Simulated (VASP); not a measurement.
# BaZnSbCl (P4/nmm) in VASP: settings compared

The runs below take BaZnSbCl through single point, with PBE+D4, PBE.

All numbers are computed with VASP 6.6.1; they aren't measurements. Logs are shortened: lines on timing, memory, paths and dates and some standing lists are left out, and cuts for length are marked.

## 1. The cell of the first run

It takes space group P4/nmm (No. 129, tetragonal). Conventional cell: a = 4.702 Å, b = 4.702 Å, c = 10.360 Å, α = 90.00°, β = 90.00°, γ = 90.00°. Ba (site symmetry 4mm) has 4 Cl at 2.81 Å and 4 Sb at 3.84 Å within 3.9 Å. Within 3.7 Å of Cl (site symmetry -4m2) lie 4 Ba at 2.81 Å and 4 Cl at 3.32 Å. Zn (site symmetry -4m2) has 4 Sb at 2.91 Å and 4 Zn at 3.32 Å within 3.8 Å. Within 3.9 Å of Sb (site symmetry 4mm) lie 4 Zn at 2.91 Å and 4 Ba at 3.84 Å.

## 2. Single point, PBE+D4

The input, INCAR:

```
PREC     = Accurate       # precision mode
ENCUT    = 500            # plane-wave cutoff, eV
EDIFF    = 1E-6           # SCF threshold, eV
ISMEAR   = -1             # smearing method
SIGMA    = 0.1            # smearing width, eV
LREAL    = False          # projectors in reciprocal space
LASPH    = True           # aspherical terms in the spheres
NELM     = 120            # most SCF steps
ALGO     = Normal         # electronic algorithm
ISIF     = 2              # what is computed and relaxed
LWAVE    = False          # write WAVECAR
LCHARG   = False          # write CHGCAR
GGA      = PE             # functional
IVDW     = 13             # dispersion correction
NBANDS   = 54             # bands
GGA_COMPAT= False
```

The input, KPOINTS:

```
Automatic mesh
0
Gamma
  4 4 2
```

The input, POSCAR:

```
BaZnSbCl
1.0
    4.7021810000      0.0000000000      0.0000000000
    0.0000000000      4.7021810000      0.0000000000
    0.0000000000      0.0000000000     10.3602020000
Ba Cl Zn Sb
2 2 2 2
Direct
    0.7500000000      0.7500000000      0.3507900000
    0.2500000000      0.2500000000      0.6492100000
    0.2500000000      0.7500000000      0.5000000000
    0.7500000000      0.2500000000      0.5000000000
    0.2500000000      0.7500000000      0.0000000000
    0.7500000000      0.2500000000      0.0000000000
    0.2500000000      0.2500000000      0.1660400000
    0.7500000000      0.7500000000      0.8339600000
```

Potentials or basis: VASP PAW PBE potentials, release 64 (Ba_sv, Cl, Zn, Sb_d_GW).

Command:

```bash
> cat potpaw_PBE.64/Ba_sv/POTCAR potpaw_PBE.64/Cl/POTCAR potpaw_PBE.64/Zn/POTCAR potpaw_PBE.64/Sb_d_GW/POTCAR > POTCAR
> mpirun -np 1 vasp_std > vasp.out
```

OUTCAR:

```text
PREC = Accurate
   ENCUT = 500
   EDIFF = 1E-6
   ISMEAR = -1
   LREAL = False
   LASPH = True
   NELM = 120
   ISIF = 2
   GGA = PE
   IVDW = 13

 ion  position               nearest neighbor table
   1  0.750  0.750  0.351-   3 2.81   4 2.81   4 2.81   3 2.81   7 3.84   7 3.84   7 3.84   7 3.84
                             2 4.54   2 4.54   2 4.54   2 4.54
   2  0.250  0.250  0.649-   3 2.81   4 2.81   3 2.81   4 2.81   8 3.84   8 3.84   8 3.84   8 3.84
                             1 4.54   1 4.54   1 4.54   1 4.54
   3  0.250  0.750  0.500-   1 2.81   2 2.81   2 2.81   1 2.81
   4  0.750  0.250  0.500-   1 2.81   2 2.81   1 2.81   2 2.81
   5  0.250  0.750  0.000-   7 2.91   8 2.91   7 2.91   8 2.91
   6  0.750  0.250  0.000-   7 2.91   8 2.91   8 2.91   7 2.91
   7  0.250  0.250  0.166-   5 2.91   6 2.91   5 2.91   6 2.91   1 3.84   1 3.84   1 3.84   1 3.84

   8  0.750  0.750  0.834-   5 2.91   6 2.91   6 2.91   5 2.91   2 3.84   2 3.84   2 3.84   2 3.84

  LATTYP: Found a simple tetragonal cell.
 ALAT       =     4.7021810000
 C/A-ratio  =     2.2032758841

  Lattice vectors:

 A1 = (   4.7021810000,   0.0000000000,   0.0000000000)
 A2 = (   0.0000000000,   4.7021810000,   0.0000000000)
 A3 = (   0.0000000000,   0.0000000000,  10.3602020000)

Analysis of symmetry for initial positions (statically):
=====================================================================
 Subroutine PRICEL returns:
 Original cell was already a primitive cell.

 Routine SETGRP: Setting up the symmetry group for a
 simple tetragonal supercell.

 Subroutine GETGRP returns: Found 16 space group operations
 (whereof  4 operations were pure point group operations)
 out of a pool of 16 trial point group operations.

The static configuration has the point symmetry C_2h.
 The point group associated with its full space group is D_4h.

Analysis of symmetry for dynamics (positions and initial velocities):
=====================================================================
 Subroutine PRICEL returns:
 Original cell was already a primitive cell.

 Routine SETGRP: Setting up the symmetry group for a
 simple tetragonal supercell.

 Subroutine GETGRP returns: Found 16 space group operations
 (whereof  4 operations were pure point group operations)
 out of a pool of 16 trial point group operations.

The dynamic configuration has the point symmetry C_2h.
 The point group associated with its full space group is D_4h.

 Subroutine INISYM returns: Found 16 space group operations
 (whereof  4 operations are pure point group operations),
[... 101 lines left out ...]
   ISIF   =      2    stress and relaxation
   ISYM   =      2    0-nonsym 1-usesym 2-fastsym
   POTIM  = 0.5000    time-step for ionic-motion
   TEBEG  =    0.0;   TEEND  =   0.0 temperature during run
   PSTRESS=    0.0 pullay stress
   NELECT =      88.0000    total number of electrons
   NUPDOWN=      -1.0000    fix difference up-down
   EMIN   =  10.00;   EMAX   =-10.00  energy-range for DOS
   EFERMI =   0.00;   METHOD = LEGACY
   ISMEAR =    -1;   SIGMA  =   0.10  broadening in eV -4-tet -1-fermi 0-gaus
   EFERMI_NEDOS =   21; number of points for ismear=-14 and -15
   IALGO  =     38    algorithm
   IMIX   =      4    mixing-type and parameters
     AMIX     =   0.40;   BMIX     =  1.00
     AMIX_MAG =   1.60;   BMIX_MAG =  1.00
  volume/ion in A,a.u.               =      28.63       193.23
  Fermi-wavevector in a.u.,A,eV,Ry     =   1.190091  2.248945 19.270150  1.416316
  Thomas-Fermi vector in A             =   2.326183
   LORBIT       =      0    0 simple, 1 ext, 2 COOP (PROOUT), +10 PAW based schemes
   GGA     = PE    functional components
   LHFCALC =     F    Hartree Fock is set to
   AEXX    =    0.0000 exact exchange contribution
   IVDW    =    13    specifies the selected vdW correction
   LEPSILON=     F    determine dielectric tensor
   LRPA    =     F    only Hartree local field effects (RPA)
 non-spin polarized calculation
  energy-cutoff  :      500.00
  volume of cell :      229.07
 maximum number of plane-waves:      5852
 NGX is ok and might be reduce to    36

 number of electron      87.9999924 magnetization

 Free energy of the ion-electron system (eV)
  ---------------------------------------------------
  ext. energy  EPLUGINS =         0.00000000
  ---------------------------------------------------
  free energy    TOTEN  =       -26.23491888 eV

  energy without entropy =      -26.20152979  energy(sigma->0) =      -26.21822433

 E-fermi :   3.6000     XC(G=0):  -9.2302

 val. band max:        3.5503000043   @ k =   0.0000   0.0000   0.0000
 cond. band min:       4.1412619432   @ k =   0.2500   0.0000   0.5000
 fundamental gap:      0.5909619389
 Fermi energy:         3.5999958463

 k-point     1 :       0.0000    0.0000    0.0000
  band No.  band energies     occupation
      1     -24.8445      2.00000
      2     -24.7713      2.00000
      3     -24.6012      2.00000
      4     -24.6008      2.00000
      5     -24.5993      2.00000
      6     -24.5989      2.00000
[... 673 lines left out ...]
     53       8.5715      0.00000
     54       8.6854      0.00000

------------------------ aborting loop because EDIFF is reached ----------------------------------------

  DFT-D4 for vdW energy calculation

  Edisp (eV):   -2.25249

  FORCE on cell =-STRESS in cart. coord.  units (eV):
  Direction    XX          YY          ZZ          XY          YZ          ZX
  --------------------------------------------------------------------------------------
  -------------------------------------------------------------------------------------
  Total       4.81939     4.81939     2.75626     0.00000    -0.00000     0.00000
  in kB      33.70823    33.70823    19.27810     0.00000    -0.00000     0.00000
  external pressure =       28.90 kB  Pullay stress =        0.00 kB

 VOLUME and BASIS-vectors are now :
 -----------------------------------------------------------------------------
  energy-cutoff  :      500.00
  volume of cell :      229.07
      direct lattice vectors                 reciprocal lattice vectors
     4.702181000  0.000000000  0.000000000     0.212667271  0.000000000  0.000000000
     0.000000000  4.702181000  0.000000000     0.000000000  0.212667271  0.000000000
     0.000000000  0.000000000 10.360202000     0.000000000  0.000000000  0.096523215

 POSITION                                       TOTAL-FORCE (eV/Angst)
 -----------------------------------------------------------------------------------
      3.52664      3.52664      3.63426        -0.000000     -0.000000     -3.391175
      1.17555      1.17555      6.72595         0.000000      0.000000      3.391175
      1.17555      3.52664      5.18010         0.000000      0.000000      0.000000
      3.52664      1.17555      5.18010        -0.000000      0.000000      0.000000
      1.17555      3.52664      0.00000         0.000000     -0.000000      0.000000
      3.52664      1.17555      0.00000         0.000000     -0.000000      0.000000
      1.17555      1.17555      1.72021         0.000000      0.000000     -0.589095
      3.52664      3.52664      8.63999        -0.000000     -0.000000      0.589095
 -----------------------------------------------------------------------------------
    total drift:                                0.000000      0.000000      0.000000

  FREE ENERGIE OF THE ION-ELECTRON SYSTEM (eV)
  ---------------------------------------------------
  free  energy   TOTEN  =       -28.4874064490 eV

  energy  without entropy=      -28.4540173650  energy(sigma->0) =      -28.47071191
```

OSZICAR:

```text
N       E                     dE             d eps       ncg     rms          rms(c)
DAV:   1     0.903672860993E+03    0.90367E+03   -0.32898E+04  2112   0.120E+04
DAV:   2     0.138054487339E+03   -0.76562E+03   -0.73503E+03  2544   0.190E+03
DAV:   3    -0.141854732128E+02   -0.15224E+03   -0.14964E+03  2576   0.321E+02
DAV:   4    -0.267164589182E+02   -0.12531E+02   -0.12461E+02  2564   0.667E+01
DAV:   5    -0.271035363136E+02   -0.38708E+00   -0.38612E+00  2456   0.994E+00    0.994E+00
DAV:   6    -0.262301276744E+02    0.87341E+00   -0.32827E+00  2320   0.183E+01    0.665E+00
DAV:   7    -0.262148406366E+02    0.15287E-01   -0.99635E-01  2096   0.720E+00    0.263E+00
DAV:   8    -0.262308437136E+02   -0.16003E-01   -0.77260E-02  2352   0.392E+00    0.762E-01
DAV:   9    -0.262334585767E+02   -0.26149E-02   -0.13461E-02  2120   0.732E-01    0.209E-01
DAV:  10    -0.262346314334E+02   -0.11729E-02   -0.22268E-03  2264   0.461E-01    0.717E-02
DAV:  11    -0.262348726983E+02   -0.24126E-03   -0.37734E-04  2000   0.143E-01    0.223E-02
DAV:  12    -0.262349149881E+02   -0.42290E-04   -0.74322E-05  2080   0.825E-02    0.741E-03
DAV:  13    -0.262349183952E+02   -0.34070E-05   -0.16994E-05  1776   0.263E-02    0.451E-03
DAV:  14    -0.262349188763E+02   -0.48116E-06   -0.25019E-06  1328   0.168E-02
   1 F= -.28487406E+02 E0= -.28470712E+02  d E =-.333891E-01
```

Run time: 1.9 min. Hardware: 1 thread of Intel Xeon 6975P-C (Granite Rapids), shared host; peak memory 0.4 GiB.

What came out:

* Free energy: -28.4874 eV
* Pressure: 2.9 GPa
* Largest force: 3.391 eV/Å
* Band gap on the k mesh: zero (bands 44 and 45 overlap by 0.07 eV)
* Dispersion energy per atom: -0.282 eV

Forces in eV/Å, atoms in the order of the input:
```
Ba   0.000  0.000 -3.391
Ba   0.000  0.000  3.391
Cl   0.000  0.000  0.000
Cl   0.000  0.000  0.000
Zn   0.000  0.000  0.000
Zn   0.000  0.000  0.000
Sb   0.000  0.000 -0.589
Sb   0.000  0.000  0.589
```

Levels at points of the mesh, in eV from the Fermi level:
| k point | band 40 | band 41 | band 42 | band 43 | band 44 | band 45 | band 46 | band 47 | band 48 | band 49 |
| --- | --- | --- | --- | --- | --- | --- | --- | --- | --- | --- |
| (0.00, 0.00, 0.00) | -1.63 | -1.63 | -0.60 | -0.43 | -0.05 | -0.05 | 1.16 | 1.53 | 1.99 | 2.50 |
| (0.50, 0.00, 0.00) | -4.10 | -1.25 | -1.25 | -0.70 | -0.70 | 1.16 | 1.16 | 2.24 | 2.24 | 2.87 |
| (0.50, 0.50, 0.00) | -4.31 | -2.21 | -2.21 | -2.05 | -2.05 | 1.33 | 1.33 | 1.72 | 1.72 | 3.67 |
| (0.00, 0.00, 0.50) | -1.59 | -1.59 | -0.98 | -0.54 | -0.12 | -0.12 | 1.34 | 1.65 | 1.99 | 2.20 |
| (0.50, 0.00, 0.50) | -4.12 | -1.13 | -1.13 | -0.68 | -0.68 | 1.05 | 1.05 | 2.48 | 2.48 | 2.54 |
| (0.50, 0.50, 0.50) | -4.31 | -2.20 | -2.20 | -1.99 | -1.99 | 1.36 | 1.36 | 1.74 | 1.74 | 3.09 |

Caveat: semilocal functionals underestimate gaps, and a narrow one can read as zero; spin-orbit coupling is left out, which moves the levels of the heavy elements; forces of over 1 eV/Å act on the atoms, so gaps and moduli don't describe the material at rest.

(Part 1 of 2 ends here.)

The gap in the log of VASP goes by the Fermi energy; the results here count the filled bands.